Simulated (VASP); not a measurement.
Input of a VASP 6.6.1 run:

The input INCAR:

```
SYSTEM = SiS2
PREC     = Accurate       ! precision mode
ENCUT    = 500            ! plane-wave cutoff, eV
EDIFF    = 1E-6           ! SCF threshold, eV
ISMEAR   = 0              ! smearing method
SIGMA    = 0.01           ! smearing width, eV
LREAL    = .False.        ! projectors in reciprocal space
LASPH    = .True.         ! aspherical terms in the spheres
NELM     = 120            ! most SCF steps
ALGO     = Normal         ! electronic algorithm
ISIF     = 2              ! what is computed and relaxed
LWAVE    = .False.        ! write WAVECAR
LCHARG   = .True.         ! write CHGCAR
GGA      = PE             ! functional
LELF     = .True.         ! ELF
LVHAR    = .True.       
NBANDS   = 15             ! bands
GGA_COMPAT= .False.
```

Contents of KPOINTS:

```
regular mesh
0
Gamma
  6 6 2
  0 0 0
```

File POSCAR:

```
SiS2
1.0
    3.2255144690      0.0000000000      0.0000000000
   -1.6127572345      2.7933774704      0.0000000000
    0.0000000000      0.0000000000      5.7926443376
Si S
1 2
Direct
    0.0000000000      0.0000000000      0.0000000000
    0.3333333333      0.6666666667      0.2228893838
    0.6666666667      0.3333333333      0.7771106162
```

Potentials or basis: VASP PAW PBE potentials, release 64 (Si, S).

Run with:

```console
$ cat potpaw_PBE.64/Si/POTCAR potpaw_PBE.64/S/POTCAR > POTCAR
$ mpirun -np 1 vasp_std > vasp.out
```

Task: Estimate the largest force.

Result: 0.706 eV/Å.

Task: Estimate the band gap on the k mesh.

Result: 1.40 eV, indirect (least direct gap 2.02 eV).

Task: Predict the pressure.

Result: 8.2 GPa.

Stress tensor (GPa, compression positive):
```
8.37 0.00 0.00
0.00 8.37 0.00
0.00 0.00 8.00
```

Caveat: the k points lie up to 0.54 Å⁻¹ apart; this functional lacks dispersion, which binds the layers, so the pressure and a relaxed spacing across them are unreliable. A k mesh can miss the band edges.

Cost: the PBE single point behind this (3 atoms in its input) needed 13 s (wall time) on one MPI rank of Intel Xeon 8259CL. The host was shared with other jobs, which can slow a run.
